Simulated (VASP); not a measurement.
# Ti3C (P6_3/mmc) in VASP: single point with PBE

Aim: the single point of Ti3C with PBE.

All numbers are computed with VASP 6.6.1; they aren't measurements. Logs are shortened: lines on timing, memory, paths and dates and some standing lists are left out, and cuts for length are marked.

## (1) The cell of the first run

It takes space group P6_3/mmc (No. 194, hexagonal). Conventional cell: a = 5.372 Å, b = 5.372 Å, c = 4.096 Å, α = 90.00°, β = 90.00°, γ = 120.00°. Ti (site symmetry mm2) has 4 C at 2.51 to 2.69 Å and 8 Ti at 2.52 to 2.86 Å within 3.3 Å. C (site symmetry -6m2) has 12 Ti at 2.51 to 2.69 Å within 3.3 Å.

The cell was generated, and may not be a known phase.

## (2) Single point, PBE

The input, INCAR:

```
PREC     = Accurate       # precision mode
ENCUT    = 600            # plane-wave cutoff, eV
EDIFF    = 1E-6           # SCF threshold, eV
ISMEAR   = 0              # smearing method
SIGMA    = 0.2            # smearing width, eV
LREAL    = F              # projectors in reciprocal space
LASPH    = T              # aspherical terms in the spheres
NELM     = 120            # most SCF steps
ALGO     = Normal         # electronic algorithm
ISIF     = 2              # what is computed and relaxed
LWAVE    = F              # write WAVECAR
LCHARG   = F              # write CHGCAR
GGA      = PE             # functional
NBANDS   = 50             # bands
GGA_COMPAT= F
```

The input, KPOINTS:

```
Automatic mesh
0
Gamma
  3 3 4
```

The input, POSCAR:

```
Ti3C
1.0
    5.3723371388     -0.0000000027      0.0000000000
   -2.6861685671      4.6525804413      0.0000000000
    0.0000000000      0.0000000000      4.0955303216
Ti C
6 2
Direct
    0.8228253008      0.1771746992      0.7500000000
    0.3543493984      0.1771746992      0.7500000000
    0.8228253008      0.6456506016      0.7500000000
    0.1771746992      0.8228253008      0.2500000000
    0.6456506016      0.8228253008      0.2500000000
    0.1771746992      0.3543493984      0.2500000000
    0.6666666667      0.3333333333      0.2500000000
    0.3333333333      0.6666666667      0.7500000000
```

Potentials or basis: VASP PAW PBE potentials, release 64 (Ti_sv, C).

Command:

```console
cat potpaw_PBE.64/Ti_sv/POTCAR potpaw_PBE.64/C/POTCAR > POTCAR
mpirun -np 1 vasp_std > vasp.out
```

OUTCAR:

```text
PREC = Accurate
   ENCUT = 600
   EDIFF = 1E-6
   ISMEAR = 0
   LREAL = F
   LASPH = T
   NELM = 120
   ISIF = 2
   GGA = PE

 ion  position               nearest neighbor table
   1  0.823  0.177  0.750-   2 2.52   3 2.52   6 2.63   6 2.63   5 2.63   5 2.63   2 2.86   3 2.86

   2  0.354  0.177  0.750-   1 2.52   3 2.52   6 2.63   6 2.63   4 2.63   4 2.63   1 2.86   3 2.86

   3  0.823  0.646  0.750-   2 2.52   1 2.52   4 2.63   4 2.63   5 2.63   5 2.63   2 2.86   1 2.86

   4  0.177  0.823  0.250-   5 2.52   6 2.52   3 2.63   3 2.63   2 2.63   2 2.63   5 2.86   6 2.86

   5  0.646  0.823  0.250-   4 2.52   6 2.52   3 2.63   3 2.63   1 2.63   1 2.63   4 2.86   6 2.86

   6  0.177  0.354  0.250-   5 2.52   4 2.52   1 2.63   1 2.63   2 2.63   2 2.63   5 2.86   4 2.86

   7  0.667  0.333  0.250-
   8  0.333  0.667  0.750-

  LATTYP: Found a hexagonal cell.
 ALAT       =     5.3723371388
 C/A-ratio  =     0.7623368035

  Lattice vectors:

 A1 = (   5.3723371388,  -0.0000000027,   0.0000000000)
 A2 = (  -2.6861685671,   4.6525804413,   0.0000000000)
 A3 = (   0.0000000000,   0.0000000000,   4.0955303216)

Analysis of symmetry for initial positions (statically):
=====================================================================
 Subroutine PRICEL returns:
 Original cell was already a primitive cell.

 Routine SETGRP: Setting up the symmetry group for a
 hexagonal supercell.

 Subroutine GETGRP returns: Found 24 space group operations
 (whereof 12 operations were pure point group operations)
 out of a pool of 24 trial point group operations.

The static configuration has the point symmetry D_3d.
 The point group associated with its full space group is D_6h.

Analysis of symmetry for dynamics (positions and initial velocities):
=====================================================================
 Subroutine PRICEL returns:
 Original cell was already a primitive cell.

 Routine SETGRP: Setting up the symmetry group for a
 hexagonal supercell.

 Subroutine GETGRP returns: Found 24 space group operations
 (whereof 12 operations were pure point group operations)
 out of a pool of 24 trial point group operations.

The dynamic configuration has the point symmetry D_3d.
 The point group associated with its full space group is D_6h.

 Subroutine INISYM returns: Found 24 space group operations
 (whereof 12 operations are pure point group operations),
 and found     1 'primitive' translations

----------------------------------------------------------------------------------------

                                     Primitive cell

  volume of cell :     102.3687

  direct lattice vectors                    reciprocal lattice vectors
     5.372337139 -0.000000003  0.000000000     0.186138728  0.107467244  0.000000000
    -2.686168567  4.652580441  0.000000000     0.000000000  0.214934489  0.000000000
     0.000000000  0.000000000  4.095530322     0.000000000  0.000000000  0.244168623

  length of vectors
     5.372337139  5.372337139  4.095530322     0.214934489  0.214934489  0.244168623

  position of ions in fractional coordinates (direct lattice)
     0.822825301  0.177174699  0.750000000
     0.354349398  0.177174699  0.750000000
     0.822825301  0.645650602  0.750000000
     0.177174699  0.822825301  0.250000000
     0.645650602  0.822825301  0.250000000
     0.177174699  0.354349398  0.250000000
     0.666666667  0.333333333  0.250000000
     0.333333333  0.666666667  0.750000000

  ion indices of the primitive-cell ions
   primitive index   ion index
                 1           1
                 2           2
                 3           3
                 4           4
                 5           5
                 6           6
                 7           7
                 8           8

----------------------------------------------------------------------------------------

 KPOINTS: Automatic mesh

Automatic generation of k-mesh.
 Grid dimensions read from file:
 generate k-points for:    3    3    4

 Generating k-lattice:

  Cartesian coordinates                     Fractional coordinates (reciprocal lattice)
     0.062046243  0.035822415  0.000000000     0.333333333 -0.000000000  0.000000000
     0.000000000  0.071644830  0.000000000    -0.000000000  0.333333333  0.000000000
     0.000000000  0.000000000  0.061042156     0.000000000  0.000000000  0.250000000

  Length of vectors
     0.071644830  0.071644830  0.061042156

  Shift w.r.t. Gamma in fractional coordinates (k-lattice)
     0.000000000  0.000000000  0.000000000

 Subroutine IBZKPT returns following result:
 ===========================================

 Found      9 irreducible k-points:

 Following reciprocal coordinates:
            Coordinates               Weight
  0.000000  0.000000  0.000000      1.000000
  0.333333  0.000000  0.000000      6.000000
  0.333333  0.333333  0.000000      2.000000
  0.000000  0.000000  0.250000      2.000000
  0.333333  0.000000  0.250000     12.000000
  0.333333  0.333333  0.250000      4.000000
  0.000000  0.000000  0.500000      1.000000
  0.333333  0.000000  0.500000      6.000000
  0.333333  0.333333  0.500000      2.000000
   k-points           NKPTS =      9   k-points in BZ     NKDIM =      9   number of bands    NBANDS=     50
   number of dos      NEDOS =    301   number of ions     NIONS =      8
   total plane-waves  NPLWV =  82944
   dimension x,y,z NGX =    48 NGY =   48 NGZ =   36
   dimension x,y,z NGXF=    96 NGYF=   96 NGZF=   72
   ions per type =               6   2
   NGX,Y,Z   is equivalent  to a cutoff of  14.85, 14.85, 14.61 a.u.
   NGXF,Y,Z  is equivalent  to a cutoff of  29.71, 29.71, 29.23 a.u.
 SYSTEM =  unknown system
   PREC   = accura    normal or accurate (medium, high low for compatibility)
   ISTART =      0    job   : 0-new  1-cont  2-samecut
   ICHARG =      2    charge: 1-file 2-atom 10-const
   ISPIN  =      1    spin polarized calculation?
   LNONCOLLINEAR =      F non collinear calculations
   LSORBIT =      F    spin-orbit coupling
   LASPH  =      T    aspherical Exc in radial PAW
   ENCUT  =  600.0 eV  44.10 Ry    6.64 a.u.  10.73 10.73  8.18*2*pi/ulx,y,z
   NELM   =    120;   NELMIN=  2; NELMDL= -5     # of ELM steps
   EDIFF  = 0.1E-05   stopping-criterion for ELM
   LREAL  =      F    real-space projection
   EDIFFG = 0.1E-04   stopping-criterion for IOM
   NSW    =      0    number of steps for IOM
   IBRION =     -1    ionic relax: 0-MD 1-quasi-New 2-CG
   NFREE  =      0    steps in history (QN), initial steepest desc. (CG)
   ISIF   =      2    stress and relaxation
   ISYM   =      2    0-nonsym 1-usesym 2-fastsym
   POTIM  = 0.5000    time-step for ionic-motion
   TEBEG  =    0.0;   TEEND  =   0.0 temperature during run
   PSTRESS=    0.0 pullay stress
   NELECT =      80.0000    total number of electrons
   NUPDOWN=      -1.0000    fix difference up-down
   EMIN   =  10.00;   EMAX   =-10.00  energy-range for DOS
   EFERMI =   0.00;   METHOD = LEGACY
   ISMEAR =     0;   SIGMA  =   0.20  broadening in eV -4-tet -1-fermi 0-gaus
   EFERMI_NEDOS =   21; number of points for ismear=-14 and -15
   IALGO  =     38    algorithm
   IMIX   =      4    mixing-type and parameters
     AMIX     =   0.40;   BMIX     =  1.00
     AMIX_MAG =   1.60;   BMIX_MAG =  1.00
  volume/ion in A,a.u.               =      12.80        86.35
  Fermi-wavevector in a.u.,A,eV,Ry     =   1.507934  2.849582 30.937820  2.273866
  Thomas-Fermi vector in A             =   2.618455
   LORBIT       =      0    0 simple, 1 ext, 2 COOP (PROOUT), +10 PAW based schemes
   GGA     = PE    functional components
   LHFCALC =     F    Hartree Fock is set to
   AEXX    =    0.0000 exact exchange contribution
   IVDW    =     0    specifies the selected vdW correction
   LEPSILON=     F    determine dielectric tensor
   LRPA    =     F    only Hartree local field effects (RPA)
 non-spin polarized calculation
 Gauss-broadening in eV      SIGMA  =   0.20
  energy-cutoff  :      600.00
  volume of cell :      102.37
 maximum number of plane-waves:      3449
 NGX is ok and might be reduce to    48

 number of electron      80.0000020 magnetization

 Free energy of the ion-electron system (eV)
  ---------------------------------------------------
  ext. energy  EPLUGINS =         0.00000000
  ---------------------------------------------------
  free energy    TOTEN  =       -62.64089788 eV

  energy without entropy =      -62.54402620  energy(sigma->0) =      -62.59246204

 E-fermi :   9.8908     XC(G=0): -12.3333

 val. band max:        9.8254603537   @ k =   0.0000   0.0000   0.2500
 cond. band min:       9.9018248098   @ k =   0.3333   0.3333   0.0000
 fundamental gap:      0.0763644562
 Fermi energy:         9.8908310616

 k-point     1 :       0.0000    0.0000    0.0000
  band No.  band energies     occupation
      1     -46.8156      2.00000
      2     -46.5592      2.00000
      3     -46.5580      2.00000
      4     -46.5580      2.00000
      5     -46.4369      2.00000
      6     -46.4369      2.00000
[... 42 lines left out ...]
     49      12.0492      0.00000
     50      12.5082      0.00000

 k-point     2 :       0.3333    0.0000    0.0000
  band No.  band energies     occupation
      1     -46.7606      2.00000
      2     -46.6372      2.00000
      3     -46.5604      2.00000
      4     -46.5527      2.00000
      5     -46.4346      2.00000
      6     -46.4208      2.00000
[... 42 lines left out ...]
     49      12.3239      0.00000
     50      12.5181      0.00000

 k-point     3 :       0.3333    0.3333    0.0000
  band No.  band energies     occupation
      1     -46.6742      2.00000
      2     -46.6742      2.00000
      3     -46.6620      2.00000
      4     -46.4741      2.00000
      5     -46.4741      2.00000
      6     -46.4086      2.00000
[... 42 lines left out ...]
     49      12.5549      0.00000
     50      12.6831      0.00000

 k-point     4 :       0.0000    0.0000    0.2500
  band No.  band energies     occupation
      1     -46.7785      2.00000
      2     -46.5972      2.00000
      3     -46.5400      2.00000
      4     -46.5400      2.00000
      5     -46.4544      2.00000
      6     -46.4544      2.00000
[... 42 lines left out ...]
     49      12.0593      0.00000
     50      12.2904      0.00000

 k-point     5 :       0.3333    0.0000    0.2500
  band No.  band energies     occupation
      1     -46.7306      2.00000
      2     -46.6290      2.00000
      3     -46.5599      2.00000
      4     -46.5418      2.00000
      5     -46.4528      2.00000
      6     -46.4524      2.00000
[... 42 lines left out ...]
     49      12.0927      0.00000
     50      12.1203      0.00000

 k-point     6 :       0.3333    0.3333    0.2500
  band No.  band energies     occupation
      1     -46.6630      2.00000
      2     -46.6630      2.00000
      3     -46.6254      2.00000
      4     -46.4849      2.00000
      5     -46.4849      2.00000
      6     -46.4462      2.00000
[... 42 lines left out ...]
     49      11.8978      0.00000
     50      12.5309      0.00000

 k-point     7 :       0.0000    0.0000    0.5000
  band No.  band energies     occupation
      1     -46.6883      2.00000
      2     -46.6883      2.00000
      3     -46.4970      2.00000
      4     -46.4970      2.00000
      5     -46.4970      2.00000
      6     -46.4970      2.00000
[... 42 lines left out ...]
     49      11.8162      0.00000
     50      11.8224      0.00000

 k-point     8 :       0.3333    0.0000    0.5000
  band No.  band energies     occupation
      1     -46.6653      2.00000
      2     -46.6653      2.00000
      3     -46.5209      2.00000
      4     -46.5209      2.00000
      5     -46.4971      2.00000
      6     -46.4971      2.00000
[... 42 lines left out ...]
     49      12.0152      0.00000
     50      12.0348      0.00000

 k-point     9 :       0.3333    0.3333    0.5000
  band No.  band energies     occupation
      1     -46.6503      2.00000
      2     -46.6503      2.00000
      3     -46.5363      2.00000
      4     -46.5363      2.00000
      5     -46.4973      2.00000
      6     -46.4973      2.00000
[... 42 lines left out ...]
     49      11.6305      0.00000
     50      11.6305      0.00000

------------------------ aborting loop because EDIFF is reached ----------------------------------------

  FORCE on cell =-STRESS in cart. coord.  units (eV):
  Direction    XX          YY          ZZ          XY          YZ          ZX
  --------------------------------------------------------------------------------------
  -------------------------------------------------------------------------------------
  Total       -0.0819416     -0.0819416     -0.2457571      0.0000000      0.0000000      0.0000000
  in kB       -1.2824708     -1.2824708     -3.8463556      0.0000000      0.0000000      0.0000000
  external PRESSURE =      -2.1370991 kB  Pullay stress =       0.0000000 kB

 VOLUME and BASIS-vectors are now :
 -----------------------------------------------------------------------------
  energy-cutoff  :      600.00
  volume of cell :      102.37
      direct lattice vectors                 reciprocal lattice vectors
     5.372337139 -0.000000003  0.000000000     0.186138728  0.107467244  0.000000000
    -2.686168567  4.652580441  0.000000000     0.000000000  0.214934489  0.000000000
     0.000000000  0.000000000  4.095530322     0.000000000  0.000000000  0.244168623

 POSITION                                       TOTAL-FORCE (eV/Angst)
 -----------------------------------------------------------------------------------
      3.94457      0.82432      3.07165         0.021063     -0.012161      0.000000
      1.42776      0.82432      3.07165        -0.021063     -0.012161      0.000000
      2.68617      3.00394      3.07165         0.000000      0.024322     -0.000000
     -1.25841      3.82826      1.02388        -0.021063      0.012161     -0.000000
      1.25841      3.82826      1.02388         0.021063      0.012161     -0.000000
      0.00000      1.64864      1.02388        -0.000000     -0.024322      0.000000
      2.68617      1.55086      1.02388         0.000000     -0.000000     -0.000000
      0.00000      3.10172      3.07165         0.000000      0.000000     -0.000000
 -----------------------------------------------------------------------------------
    total drift:                               -0.000000      0.000000     -0.000000

  FREE ENERGIE OF THE ION-ELECTRON SYSTEM (eV)
  ---------------------------------------------------
  free  energy   TOTEN  =       -62.6408978815 eV

  energy  without entropy=      -62.5440262030  energy(sigma->0) =      -62.59246204
```

Wall time 88 s (1 thread of Intel Xeon (Emerald Rapids), shared host); peak memory 0.28 GiB.

What came out:

```
Free energy            : -62.6409 eV
Pressure               : -0.2 GPa
Largest force          : 0.024 eV/Å
Band gap on the k mesh : zero (bands 40 and 41 overlap by 0.46 eV)
```

Forces in eV/Å, atoms in the order of the input:
```
Ti   0.021 -0.012  0.000
Ti  -0.021 -0.012  0.000
Ti   0.000  0.024  0.000
Ti  -0.021  0.012  0.000
Ti   0.021  0.012  0.000
Ti   0.000 -0.024  0.000
C    0.000  0.000  0.000
C    0.000  0.000  0.000
```

Levels at points of the mesh, in eV from the Fermi level:
| k point | band 38 | band 39 | band 40 | band 41 | band 42 | band 43 |
| --- | --- | --- | --- | --- | --- | --- |
| (0.00, 0.00, 0.00) | -1.24 | -0.39 | -0.27 | 0.31 | 0.31 | 0.31 |
| (0.00, 0.00, 0.50) | -1.46 | -0.49 | -0.49 | 0.02 | 0.02 | 0.02 |

Caveat: the k points lie up to 0.45 Å⁻¹ apart.

The gap in the log of VASP goes by the Fermi energy; the results here count the filled bands.